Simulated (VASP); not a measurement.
# SnO2 (Pnnm) in VASP: a series of runs

SnO2 is run at these levels: PBEsol; tasks: single point, relaxation of the atoms.

Everything below comes from runs of VASP 6.6.1. Logs are shortened: lines on timing, memory, paths and dates and some standing lists are left out, and cuts for length are marked.

**1. The cell of the first run**

The typed cell holds 6 atoms: a = 4.769 Å, b = 4.770 Å, c = 3.276 Å, α = 90.00°, β = 90.00°, γ = 90.00°.

**2. Single point, PBEsol (strain along c alone, the other axes held: +2.0 %, then relaxed in part)**

The input, INCAR:

```
PREC = Accurate ; ENCUT = 520
EDIFF = 1E-6 ; ISMEAR = 0
SIGMA = 0.02 ; LREAL = F
LASPH = T ; NELM = 100
ALGO = Normal ; ISIF = 2
LWAVE = F ; LCHARG = F
GGA = PS ; NBANDS = 35
```

The input, KPOINTS:

```
regular mesh
0
Gamma
  6 6 8
```

The input, POSCAR:

```
SnO2
1.0
    4.7686576438      0.0000000000      0.0000000000
    0.0000000000      4.7700658055      0.0000000000
    0.0000000000      0.0000000000      3.2762187241
Sn O
2 4
Direct
    0.5000000000      0.5000000000      0.5000000000
    0.0000000000      0.0000000000      0.0000000000
    0.3070019902      0.3070940178      0.0000000000
    0.8070019902      0.1929059822      0.5000000000
    0.1929980098      0.8070940178      0.5000000000
    0.6929980098      0.6929059822      0.0000000000
```

Potentials or basis: VASP PAW PBE potentials, release 64 (Sn_d, O).

Launch:

```
$ cat potpaw_PBE.64/Sn_d/POTCAR potpaw_PBE.64/O/POTCAR > POTCAR
$ mpirun -np 1 vasp_std > vasp.out
```

OUTCAR:

```text
PREC = Accurate
   ENCUT = 520
   EDIFF = 1E-6
   ISMEAR = 0
   LREAL = F
   LASPH = T
   NELM = 100
   ISIF = 2
   GGA = PS

 ion  position               nearest neighbor table
   1  0.500  0.500  0.500-   4 2.07   5 2.07   3 2.09   6 2.09   3 2.09   6 2.09   2 3.75   2 3.75
                             2 3.75   2 3.75   2 3.75   2 3.75   2 3.75   2 3.75
   2  0.000  0.000  0.000-   3 2.07   6 2.07   5 2.09   4 2.09   4 2.09   5 2.09   1 3.75   1 3.75
                             1 3.75   1 3.75   1 3.75   1 3.75   1 3.75   1 3.75
   3  0.307  0.307  0.000-   2 2.07   1 2.09   1 2.09
   4  0.807  0.193  0.500-   1 2.07   2 2.09   2 2.09
   5  0.193  0.807  0.500-   1 2.07   2 2.09   2 2.09
   6  0.693  0.693  0.000-   2 2.07   1 2.09   1 2.09

  LATTYP: Found a simple orthorhombic cell.
 ALAT       =     3.2762187241
 B/A-ratio  =     1.4555370216
 C/A-ratio  =     1.4559668347

  Lattice vectors:

 A1 = (   0.0000000000,   0.0000000000,   3.2762187241)
 A2 = (   4.7686576438,   0.0000000000,   0.0000000000)
 A3 = (   0.0000000000,   4.7700658055,   0.0000000000)

Analysis of symmetry for initial positions (statically):
=====================================================================
 Subroutine PRICEL returns:
 Original cell was already a primitive cell.

 Routine SETGRP: Setting up the symmetry group for a
 simple orthorhombic supercell.

 Subroutine GETGRP returns: Found  8 space group operations
 (whereof  4 operations were pure point group operations)
 out of a pool of  8 trial point group operations.

The static configuration has the point symmetry C_2h.
 The point group associated with its full space group is D_2h.

Analysis of symmetry for dynamics (positions and initial velocities):
=====================================================================
 Subroutine PRICEL returns:
 Original cell was already a primitive cell.

 Routine SETGRP: Setting up the symmetry group for a
 simple orthorhombic supercell.

 Subroutine GETGRP returns: Found  8 space group operations
 (whereof  4 operations were pure point group operations)
 out of a pool of  8 trial point group operations.

The dynamic configuration has the point symmetry C_2h.
 The point group associated with its full space group is D_2h.

 Subroutine INISYM returns: Found  8 space group operations
 (whereof  4 operations are pure point group operations),
 and found     1 'primitive' translations

----------------------------------------------------------------------------------------

                                     Primitive cell

  volume of cell :      74.5235

  direct lattice vectors                    reciprocal lattice vectors
     4.768657644  0.000000000  0.000000000     0.209702620  0.000000000  0.000000000
     0.000000000  4.770065805  0.000000000     0.000000000  0.209640714  0.000000000
     0.000000000  0.000000000  3.276218724     0.000000000  0.000000000  0.305229926

  length of vectors
     4.768657644  4.770065805  3.276218724     0.209702620  0.209640714  0.305229926

  position of ions in fractional coordinates (direct lattice)
     0.500000000  0.500000000  0.500000000
     0.000000000  0.000000000  0.000000000
     0.307001990  0.307094018  0.000000000
     0.807001990  0.192905982  0.500000000
     0.192998010  0.807094018  0.500000000
     0.692998010  0.692905982  0.000000000

  ion indices of the primitive-cell ions
   primitive index   ion index
                 1           1
                 2           2
                 3           3
                 4           4
                 5           5
                 6           6

----------------------------------------------------------------------------------------

 KPOINTS: regular mesh

Automatic generation of k-mesh.
 Grid dimensions read from file:
 generate k-points for:    6    6    8

 Generating k-lattice:

  Cartesian coordinates                     Fractional coordinates (reciprocal lattice)
     0.034950437  0.000000000  0.000000000     0.166666667  0.000000000  0.000000000
     0.000000000  0.034940119  0.000000000     0.000000000  0.166666667  0.000000000
     0.000000000  0.000000000  0.038153741     0.000000000  0.000000000  0.125000000

  Length of vectors
     0.034950437  0.034940119  0.038153741

  Shift w.r.t. Gamma in fractional coordinates (k-lattice)
     0.000000000  0.000000000  0.000000000

 Subroutine IBZKPT returns following result:
 ===========================================

 Found     80 irreducible k-points:

 Following reciprocal coordinates:
            Coordinates               Weight
  0.000000  0.000000  0.000000      1.000000
  0.166667  0.000000  0.000000      2.000000
  0.333333  0.000000  0.000000      2.000000
  0.500000  0.000000  0.000000      1.000000
  0.000000  0.166667  0.000000      2.000000
  0.166667  0.166667  0.000000      4.000000
[... 16 lines left out ...]
  0.333333  0.166667  0.125000      8.000000
  0.500000  0.166667  0.125000      4.000000
 [... further k-points ...]
   k-points           NKPTS =     80   k-points in BZ     NKDIM =     80   number of bands    NBANDS=     35
   number of dos      NEDOS =    301   number of ions     NIONS =      6
   total plane-waves  NPLWV =  31104
   dimension x,y,z NGX =    36 NGY =   36 NGZ =   24
   dimension x,y,z NGXF=    72 NGYF=   72 NGZF=   48
   ions per type =               2   4
   NGX,Y,Z   is equivalent  to a cutoff of  12.55, 12.55, 12.18 a.u.
   NGXF,Y,Z  is equivalent  to a cutoff of  25.10, 25.09, 24.36 a.u.
 SYSTEM =  unknown system
   PREC   = accura    normal or accurate (medium, high low for compatibility)
   ISTART =      0    job   : 0-new  1-cont  2-samecut
   ICHARG =      2    charge: 1-file 2-atom 10-const
   ISPIN  =      1    spin polarized calculation?
   LNONCOLLINEAR =      F non collinear calculations
   LSORBIT =      F    spin-orbit coupling
   LASPH  =      T    aspherical Exc in radial PAW
   ENCUT  =  520.0 eV  38.22 Ry    6.18 a.u.   8.87  8.87  6.09*2*pi/ulx,y,z
   NELM   =    100;   NELMIN=  2; NELMDL= -5     # of ELM steps
   EDIFF  = 0.1E-05   stopping-criterion for ELM
   LREAL  =      F    real-space projection
   EDIFFG = 0.1E-04   stopping-criterion for IOM
   NSW    =      0    number of steps for IOM
   IBRION =     -1    ionic relax: 0-MD 1-quasi-New 2-CG
   NFREE  =      0    steps in history (QN), initial steepest desc. (CG)
   ISIF   =      2    stress and relaxation
   ISYM   =      2    0-nonsym 1-usesym 2-fastsym
   POTIM  = 0.5000    time-step for ionic-motion
   TEBEG  =    0.0;   TEEND  =   0.0 temperature during run
   PSTRESS=    0.0 pullay stress
   NELECT =      52.0000    total number of electrons
   NUPDOWN=      -1.0000    fix difference up-down
   EMIN   =  10.00;   EMAX   =-10.00  energy-range for DOS
   EFERMI =   0.00;   METHOD = LEGACY
   ISMEAR =     0;   SIGMA  =   0.02  broadening in eV -4-tet -1-fermi 0-gaus
   EFERMI_NEDOS =   21; number of points for ismear=-14 and -15
   IALGO  =     38    algorithm
   IMIX   =      4    mixing-type and parameters
     AMIX     =   0.40;   BMIX     =  1.00
     AMIX_MAG =   1.60;   BMIX_MAG =  1.00
  volume/ion in A,a.u.               =      12.42        83.82
  Fermi-wavevector in a.u.,A,eV,Ry     =   1.452039  2.743955 28.686740  2.108416
  Thomas-Fermi vector in A             =   2.569467
   LORBIT       =      0    0 simple, 1 ext, 2 COOP (PROOUT), +10 PAW based schemes
   GGA     = PS    functional components
   LHFCALC =     F    Hartree Fock is set to
   AEXX    =    0.0000 exact exchange contribution
   IVDW    =     0    specifies the selected vdW correction
   LEPSILON=     F    determine dielectric tensor
   LRPA    =     F    only Hartree local field effects (RPA)
 non-spin polarized calculation
 Gauss-broadening in eV      SIGMA  =   0.02
  energy-cutoff  :      520.00
  volume of cell :       74.52
 maximum number of plane-waves:      2032
 NGX is ok and might be reduce to    36

 number of electron      51.9999993 magnetization

 Free energy of the ion-electron system (eV)
  ---------------------------------------------------
  ext. energy  EPLUGINS =         0.00000000
  ---------------------------------------------------
  free energy    TOTEN  =       -39.64391371 eV

  energy without entropy =      -39.64391371  energy(sigma->0) =      -39.64391371

 E-fermi :   5.7221     XC(G=0): -11.3288

 val. band max:        5.5518141744   @ k =   0.0000   0.0000   0.0000
 cond. band min:       6.1897570529   @ k =   0.0000   0.0000   0.0000
 fundamental gap:      0.6379428785
 Fermi energy:         5.7220595423

 k-point     1 :       0.0000    0.0000    0.0000
  band No.  band energies     occupation
      1     -15.4055      2.00000
      2     -14.6798      2.00000
      3     -14.5025      2.00000
      4     -14.4781      2.00000
      5     -14.4781      2.00000
      6     -14.4319      2.00000
[... 27 lines left out ...]
     34      17.1862      0.00000
     35      17.7577      0.00000

 k-point     2 :       0.1667    0.0000    0.0000
  band No.  band energies     occupation
      1     -15.3655      2.00000
      2     -14.7246      2.00000
      3     -14.5025      2.00000
      4     -14.4764      2.00000
      5     -14.4763      2.00000
      6     -14.4616      2.00000
[... 27 lines left out ...]
     34      17.2499      0.00000
     35      17.7190      0.00000

 k-point     3 :       0.3333    0.0000    0.0000
  band No.  band energies     occupation
      1     -15.2497      2.00000
      2     -14.8737      2.00000
      3     -14.5024      2.00000
      4     -14.4931      2.00000
      5     -14.4729      2.00000
      6     -14.4727      2.00000
[... 27 lines left out ...]
     34      17.5036      0.00000
     35      17.6989      0.00000
[... 723 lines left out ...]
 k-point    23 :       0.3333    0.1667    0.1250
  band No.  band energies     occupation
      1     -15.1937      2.00000
      2     -14.9038      2.00000
      3     -14.5955      2.00000
      4     -14.5828      2.00000
      5     -14.4639      2.00000
      6     -14.4330      2.00000
[... 27 lines left out ...]
     34      17.4994      0.00000
     35      17.6499      0.00000

 k-point    24 :       0.5000    0.1667    0.1250
  band No.  band energies     occupation
      1     -15.0616      2.00000
      2     -15.0616      2.00000
      3     -14.5903      2.00000
      4     -14.5903      2.00000
      5     -14.4480      2.00000
      6     -14.4480      2.00000
[... 27 lines left out ...]
     34      17.4084      0.00000
     35      17.6576      0.00000

 [... further k-points ...]
[... 5 lines left out ...]
  --------------------------------------------------------------------------------------
  -------------------------------------------------------------------------------------
  Total       -1.0629024     -1.0720993     -3.1826084      0.0000000      0.0000000      0.0000000
  in kB      -22.8512826    -23.0490057    -68.4227281      0.0000000      0.0000000      0.0000000
  external PRESSURE =     -38.1076722 kB  Pullay stress =       0.0000000 kB

 VOLUME and BASIS-vectors are now :
 -----------------------------------------------------------------------------
  energy-cutoff  :      520.00
  volume of cell :       74.52
      direct lattice vectors                 reciprocal lattice vectors
     4.768657644  0.000000000  0.000000000     0.209702620  0.000000000  0.000000000
     0.000000000  4.770065805  0.000000000     0.000000000  0.209640714  0.000000000
     0.000000000  0.000000000  3.276218724     0.000000000  0.000000000  0.305229926

 POSITION                                       TOTAL-FORCE (eV/Angst)
 -----------------------------------------------------------------------------------
      2.38433      2.38503      1.63811         0.000000      0.000000      0.000000
      0.00000      0.00000      0.00000         0.000000      0.000000      0.000000
      1.46399      1.46486      0.00000        -0.007431     -0.007551      0.000000
      3.84832      0.92017      1.63811        -0.007431      0.007551      0.000000
      0.92034      3.84989      1.63811         0.007431     -0.007551     -0.000000
      3.30467      3.30521      0.00000         0.007431      0.007551     -0.000000
 -----------------------------------------------------------------------------------
    total drift:                               -0.000000      0.000000      0.000000

  FREE ENERGIE OF THE ION-ELECTRON SYSTEM (eV)
  ---------------------------------------------------
  free  energy   TOTEN  =       -39.6439137105 eV

  energy  without entropy=      -39.6439137105  energy(sigma->0) =      -39.64391371
```

It took 86 s on 1 thread of AMD EPYC 9R45 (Zen 5), shared host; peak memory 0.25 GiB.

Results:

```yaml
Free_energy: -39.6439 eV
Pressure: -3.8 GPa
Largest_force: 0.011 eV/Å
Band_gap_on_the_k_mesh: 0.64 eV
```

Forces on the atoms (eV/Å):
```
Sn   0.000  0.000  0.000
Sn   0.000  0.000  0.000
O   -0.007 -0.008  0.000
O   -0.007  0.008  0.000
O    0.007 -0.008  0.000
O    0.007  0.008  0.000
```

Caveat: the cell differs from its parent crystal (strain along c alone, the other axes held: +2.0 %, then relaxed in part); the cell stands under tension; semilocal functionals underestimate gaps, and a narrow one can read as zero; the PAW data sets were made with another functional, which shifts forces and pressure a little; spin-orbit coupling is left out, which moves the levels of the heavy elements.

(Continued in part 2 of 2.)
